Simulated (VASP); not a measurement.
# GaAs (pbe) (Imm2) in VASP: relaxation of the atoms with PBE

Aim: the relaxation of the atoms of GaAs (pbe) with PBE.

All numbers are computed with VASP 6.6.1; they aren't measurements. Logs are shortened: lines on timing, memory, paths and dates and some standing lists are left out, and cuts for length are marked.

## 1. The cell of the first run

Symmetry: Imm2, No. 44, orthorhombic system. The conventional cell has a = 4.043 Å, b = 4.103 Å, c = 5.803 Å, α = 90.00°, β = 90.00°, γ = 90.00°. Ga (site symmetry mm2) has 4 As at 2.49 to 2.51 Å within 3.3 Å. As (site symmetry mm2) has 4 Ga at 2.49 to 2.51 Å within 3.3 Å.

## 2. Relaxation of the atoms, PBE (strained cell)

Input file INCAR:

```
SYSTEM = GaAs
PREC = Accurate
ENCUT = 450
EDIFF = 1E-7
ISMEAR = 0
SIGMA = 0.02
LREAL = .FALSE.
LASPH = .TRUE.
NELM = 120
ALGO = Normal
ISIF = 2
LWAVE = .FALSE.
LCHARG = .FALSE.
GGA = PE
IBRION = 2
NSW = 60
EDIFFG = -0.002
GGA_COMPAT = .FALSE.
NELMIN = 4
```

Input file KPOINTS:

```
regular mesh
0
G
  10 10 10
  0 0 0
```

Input file POSCAR:

```
GaAs
1.0
   -0.0214460833      2.8800637321      2.9015098154
    2.8800637321     -0.0214460833      2.9015098154
    2.8586176488      2.8586176488      0.0000000000
Ga As
1 1
Direct
   -0.0009884205     -0.0009884205      0.0009884205
    0.2509884205      0.2509884205      0.2490115795
```

Potentials or basis: VASP PAW PBE potentials, release 64 (Ga_d, As).

Launch:

```
$ cat potpaw_PBE.64/Ga_d/POTCAR potpaw_PBE.64/As/POTCAR > POTCAR
$ mpirun -np 1 vasp_std > vasp.out
```

OUTCAR:

```text
SYSTEM = GaAs
   PREC = Accurate
   ENCUT = 450
   EDIFF = 1E-7
   ISMEAR = 0
   LREAL = .FALSE.
   LASPH = .TRUE.
   NELM = 120
   ISIF = 2
   GGA = PE
   IBRION = 2
   NSW = 60
   EDIFFG = -0.002
   NELMIN = 4

 ion  position               nearest neighbor table
   1  0.999  0.999  0.001-   2 2.49   2 2.49   2 2.51   2 2.51
   2  0.251  0.251  0.249-   1 2.49   1 2.49   1 2.51   1 2.51

  LATTYP: Found a body centered orthorhombic cell.
 ALAT       =     4.0426958486
 B/A-ratio  =     1.0150045133
 C/A-ratio  =     1.4354331486

  Lattice vectors:

 A1 = (   0.0214460833,  -2.8800637321,  -2.9015098154)
 A2 = (  -0.0214460833,   2.8800637321,  -2.9015098154)
 A3 = (   2.8800637321,  -0.0214460833,   2.9015098154)

Analysis of symmetry for initial positions (statically):
=====================================================================
 Subroutine PRICEL returns:
 Original cell was already a primitive cell.

 Routine SETGRP: Setting up the symmetry group for a
 body centered orthorhombic supercell.

 Subroutine GETGRP returns: Found  4 space group operations
 (whereof  4 operations were pure point group operations)
 out of a pool of  8 trial point group operations.

The static configuration has the point symmetry C_2v.

Analysis of symmetry for dynamics (positions and initial velocities):
=====================================================================
 Subroutine PRICEL returns:
 Original cell was already a primitive cell.

 Routine SETGRP: Setting up the symmetry group for a
 body centered orthorhombic supercell.

 Subroutine GETGRP returns: Found  4 space group operations
 (whereof  4 operations were pure point group operations)
 out of a pool of  8 trial point group operations.

The dynamic configuration has the point symmetry C_2v.

 Subroutine INISYM returns: Found  4 space group operations
 (whereof  4 operations are pure point group operations),
 and found     1 'primitive' translations

----------------------------------------------------------------------------------------

                                     Primitive cell

  volume of cell :      48.1320

  direct lattice vectors                    reciprocal lattice vectors
    -0.021446083  2.880063732  2.901509815    -0.172324077  0.172324077  0.172324077
     2.880063732 -0.021446083  2.901509815     0.172324077 -0.172324077  0.172324077
     2.858617649  2.858617649  0.000000000     0.174909716  0.174909716 -0.172324077

  length of vectors
     4.088274238  4.088274238  4.042695849     0.298474056  0.298474056  0.301467087

  position of ions in fractional coordinates (direct lattice)
     0.999011579  0.999011579  0.000988421
     0.250988421  0.250988421  0.249011579

  ion indices of the primitive-cell ions
   primitive index   ion index
                 1           1
                 2           2

----------------------------------------------------------------------------------------

 KPOINTS: regular mesh

Automatic generation of k-mesh.
 Grid dimensions read from file:
 generate k-points for:   10   10   10

 Generating k-lattice:

  Cartesian coordinates                     Fractional coordinates (reciprocal lattice)
    -0.017232408  0.017232408  0.017232408     0.100000000  0.000000000  0.000000000
     0.017232408 -0.017232408  0.017232408     0.000000000  0.100000000  0.000000000
     0.017490972  0.017490972 -0.017232408     0.000000000  0.000000000  0.100000000

  Length of vectors
[... 63 lines left out ...]
   POTIM  = 0.5000    time-step for ionic-motion
   TEBEG  =    0.0;   TEEND  =   0.0 temperature during run
   PSTRESS=    0.0 pullay stress
   NELECT =      18.0000    total number of electrons
   NUPDOWN=      -1.0000    fix difference up-down
   EMIN   =  10.00;   EMAX   =-10.00  energy-range for DOS
   EFERMI =   0.00;   METHOD = LEGACY
   ISMEAR =     0;   SIGMA  =   0.02  broadening in eV -4-tet -1-fermi 0-gaus
   EFERMI_NEDOS =   21; number of points for ismear=-14 and -15
   IALGO  =     38    algorithm
   IMIX   =      4    mixing-type and parameters
     AMIX     =   0.40;   BMIX     =  1.00
     AMIX_MAG =   1.60;   BMIX_MAG =  1.00
  volume/ion in A,a.u.               =      24.07       162.41
  Fermi-wavevector in a.u.,A,eV,Ry     =   1.179472  2.228879 18.927800  1.391154
  Thomas-Fermi vector in A             =   2.315782
   LORBIT       =      0    0 simple, 1 ext, 2 COOP (PROOUT), +10 PAW based schemes
   GGA     = PE    functional components
   LHFCALC =     F    Hartree Fock is set to
   AEXX    =    0.0000 exact exchange contribution
   IVDW    =     0    specifies the selected vdW correction
   LEPSILON=     F    determine dielectric tensor
   LRPA    =     F    only Hartree local field effects (RPA)
 conjugate gradient relaxation of ions
 non-spin polarized calculation
 Gauss-broadening in eV      SIGMA  =   0.02
  energy-cutoff  :      450.00
  volume of cell :       48.13
 maximum number of plane-waves:      1054
   NGX = 15   NGY = 15   NGZ = 13

--------------------------------------- Ionic step        1  -------------------------------------------

 number of electron      18.0000017 magnetization

 Free energy of the ion-electron system (eV)
  ---------------------------------------------------
  ext. energy  EPLUGINS =         0.00000000
  ---------------------------------------------------
  free energy    TOTEN  =        -8.27135056 eV

  energy without entropy =       -8.27132836  energy(sigma->0) =       -8.27133946

------------------------ aborting loop because EDIFF is reached ----------------------------------------

  FORCE on cell =-STRESS in cart. coord.  units (eV):
  Direction    XX          YY          ZZ          XY          YZ          ZX
  --------------------------------------------------------------------------------------
  -------------------------------------------------------------------------------------
  Total       -0.1906236     -0.1906236     -0.3206677      0.2172762      0.0000000      0.0000000
  in kB       -6.3453131     -6.3453131    -10.6741085      7.2325031      0.0000000      0.0000000
  external PRESSURE =      -7.7882449 kB  Pullay stress =       0.0000000 kB

 VOLUME and BASIS-vectors are now :
 -----------------------------------------------------------------------------
  energy-cutoff  :      450.00
  volume of cell :       48.13
      direct lattice vectors                 reciprocal lattice vectors
    -0.021446083  2.880063732  2.901509815    -0.172324077  0.172324077  0.172324077
     2.880063732 -0.021446083  2.901509815     0.172324077 -0.172324077  0.172324077
     2.858617649  2.858617649  0.000000000     0.174909716  0.174909716 -0.172324077

 POSITION                                       TOTAL-FORCE (eV/Angst)
 -----------------------------------------------------------------------------------
      2.85862      2.85862      5.79728        -0.000000     -0.000000      0.005603
      1.42931      1.42931      1.45649         0.000000      0.000000     -0.005603
 -----------------------------------------------------------------------------------
    total drift:                                0.000001      0.000001      0.000148

  FREE ENERGIE OF THE ION-ELECTRON SYSTEM (eV)
  ---------------------------------------------------
  free  energy   TOTEN  =        -8.2713505633 eV

  energy  without entropy=       -8.2713283636  energy(sigma->0) =       -8.27133946

--------------------------------------- Ionic step        2  -------------------------------------------

 number of electron      18.0000017 magnetization

 Free energy of the ion-electron system (eV)
  ---------------------------------------------------
  ext. energy  EPLUGINS =         0.00000000
  ---------------------------------------------------
  free energy    TOTEN  =        -8.27135247 eV

  energy without entropy =       -8.27133007  energy(sigma->0) =       -8.27134127

 E-fermi :   3.4204     XC(G=0):  -9.3063

 val. band max:        3.4187142834   @ k =   0.0000   0.0000   0.0000
 cond. band min:       3.4221472727   @ k =   0.0000   0.0000   0.0000
 fundamental gap:      0.0034329894
 Fermi energy:         3.4204307783

 k-point     1 :       0.0000    0.0000    0.0000
  band No.  band energies     occupation
      1     -11.3489      2.00000
      2     -11.3472      2.00000
      3     -11.3469      2.00000
      4     -11.2835      2.00000
      5     -11.2822      2.00000
      6      -8.9326      2.00000
      7       3.3156      2.00000
      8       3.3202      2.00000
      9       3.4187      1.09661
     10       3.4221      0.90339
     11       6.9859      0.00000
     12       7.0864      0.00000
     13       7.1381      0.00000
[... 354 lines left out ...]
  band No.  band energies     occupation
      1     -11.4199      2.00000
      2     -11.3181      2.00000
      3     -11.3177      2.00000
      4     -11.2953      2.00000
      5     -11.2761      2.00000
      6      -7.3776      2.00000
      7      -2.1751      2.00000
      8       0.9466      2.00000
      9       1.3981      2.00000
     10       5.3328      0.00000
     11       6.1312      0.00000
     12      10.3673      0.00000
     13      11.0145      0.00000

 [... further k-points ...]

------------------------ aborting loop because EDIFF is reached ----------------------------------------

  FORCE on cell =-STRESS in cart. coord.  units (eV):
  Direction    XX          YY          ZZ          XY          YZ          ZX
  --------------------------------------------------------------------------------------
  -------------------------------------------------------------------------------------
  Total       -0.1906762     -0.1906762     -0.3208276      0.2202365      0.0000000      0.0000000
  in kB       -6.3470634     -6.3470634    -10.6794304      7.3310419      0.0000000      0.0000000
  external PRESSURE =      -7.7911857 kB  Pullay stress =       0.0000000 kB

 VOLUME and BASIS-vectors are now :
 -----------------------------------------------------------------------------
  energy-cutoff  :      450.00
  volume of cell :       48.13
      direct lattice vectors                 reciprocal lattice vectors
    -0.021446083  2.880063732  2.901509815    -0.172324077  0.172324077  0.172324077
     2.880063732 -0.021446083  2.901509815     0.172324077 -0.172324077  0.172324077
     2.858617649  2.858617649  0.000000000     0.174909716  0.174909716 -0.172324077

 POSITION                                       TOTAL-FORCE (eV/Angst)
 -----------------------------------------------------------------------------------
      2.85862      2.85862      5.79755        -0.000000     -0.000000      0.001161
      1.42931      1.42931      1.45622         0.000000      0.000000     -0.001161
 -----------------------------------------------------------------------------------
    total drift:                                0.000001      0.000001     -0.000185

  FREE ENERGIE OF THE ION-ELECTRON SYSTEM (eV)
  ---------------------------------------------------
  free  energy   TOTEN  =        -8.2713524701 eV

  energy  without entropy=       -8.2713300682  energy(sigma->0) =       -8.27134127

 reached required accuracy - stopping structural energy minimisation
```

Run time: 1.8 min. Hardware: 1 thread of Intel Xeon 6975P-C, shared host; peak memory 0.23 GiB.

What came out:

```yaml
Free_energy: -8.2714 eV
Energy_gained_by_relaxing: 0.0 meV/atom
Ionic_steps: 2
Pressure_after_relaxing: -0.8 GPa
```

Final structure:
```
CELL_PARAMETERS angstrom
-0.02145 2.88006 2.90151
2.88006 -0.02145 2.90151
2.85862 2.85862 0.00000
ATOMIC_POSITIONS crystal
Ga 0.99906 0.99906 0.00094
As 0.25094 0.25094 0.24906
```

Caveat: the cell differs from its parent crystal (strained cell).
